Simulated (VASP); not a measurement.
Here is a VASP 6.6.1 calculation.

Contents of INCAR:

```
SYSTEM = Fe
PREC = Accurate
ENCUT = 600
EDIFF = 1E-6
ISMEAR = 0
SIGMA = 0.1
LREAL = .False.
LASPH = .True.
NELM = 200
ALGO = Normal
ISIF = 2
LWAVE = .False.
LCHARG = .True.
LNONCOLLINEAR = .True.
MAGMOM = 0 0 2.2
LORBIT = 11
LSORBIT = .True.
GGA_COMPAT = .False.
LORBMOM = .True.
LMAXMIX = 4
GGA = PE
LVHAR = .True.
NBANDS = 19
```

File KPOINTS:

```
Automatic mesh
0
Gamma
  5 5 5
  0 0 0
```

Contents of POSCAR:

```
Fe
1.0
   -1.4285000000      1.4285000000      1.4285000000
    1.4285000000     -1.4285000000      1.4285000000
    1.4285000000      1.4285000000     -1.4285000000
Fe
1
Direct
    0.0000000000      0.0000000000      0.0000000000
```

Potentials or basis: VASP PAW PBE potentials, release 64 (Fe).

Run with:

```bash
$ cat potpaw_PBE.64/Fe/POTCAR > POTCAR
$ mpirun -np 1 vasp_ncl > vasp.out
```

Q: Predict the pressure.

A: -6.9 GPa.

Q: What does it give for the net moment?

A: 2.07 μB per cell.

Moments on the atoms (μB; x, y, z):
```
Fe  0.00 0.00 2.07
```

Caveat: the k points lie up to 0.62 Å⁻¹ apart.

Run time: the PBE single point with spin-orbit coupling behind this took 2.9 min of wall time on one MPI rank of Intel Xeon 8259CL. The host was shared with other jobs, which can slow a run.
